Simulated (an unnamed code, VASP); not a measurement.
KCoF3 in VASP and in the unnamed code

```xyz
5
Lattice="4.0710 0.0000 0.0000 0.0000 4.0710 0.0000 0.0000 0.0000 4.0710" Properties=species:S:1:pos:R:3 pbc="T T T"
K     0.0000    0.0000    0.0000
Co    2.0355    2.0355    2.0355
F     0.0000    2.0355    2.0355
F     2.0355    0.0000    2.0355
F     2.0355    2.0355    0.0000
```

Alike in both runs: task single point; functional LDA; k mesh 5 × 5 × 5; occupations gaussian, width 0.05 eV; collinear spin; Hubbard terms Co d U = 3.0 eV.

```csv
,VASP,unnamed code
version,VASP 6.6.1,unnamed code
potentials or method,"VASP PAW LDA potentials, release 64 (K_sv, Co, F)","scalar-relativistic, plane waves, PAW"
plane-wave cutoff (eV),520,420
valence electrons in the cell,39,47
```

|  | VASP | unnamed code | unnamed code less VASP |
| --- | --- | --- | --- |
| pressure (GPa) | -7.6 | -5.3 | +2.32 |
| net moment per atom (μB) | 0.60 | 0.60 | 0.000 |
| size of the moment on the site where the two differ most (μB) | 2.75 | 2.60 | -0.154 |

LDA's correlation is that of Perdew and Zunger in VASP and of Perdew and Wang (1992) in the unnamed code. Site moments also hang on the region over which each program counts them. The programs project onto different local orbitals, so the same U acts differently, and such runs can settle in different states. VASP's potentials hold 39 valence electrons a cell and the unnamed code's 47, so a difference there can come from the potentials and not from the codes. The unnamed code's warnings: reached outside group.

Run times:

- unnamed code: 16 s of wall time on 4 threads of an AMD EPYC 7B13 (Zen 3), started by `dft run input.yaml --threads 4 --pin off --max-ram 6144MiB --backend cpu --events-out ev --progress --plain --runs-dir out`.

Each time is that of a single run on a shared host, so it is rough. A time includes anything else that the run computed. The unnamed code was a development build.
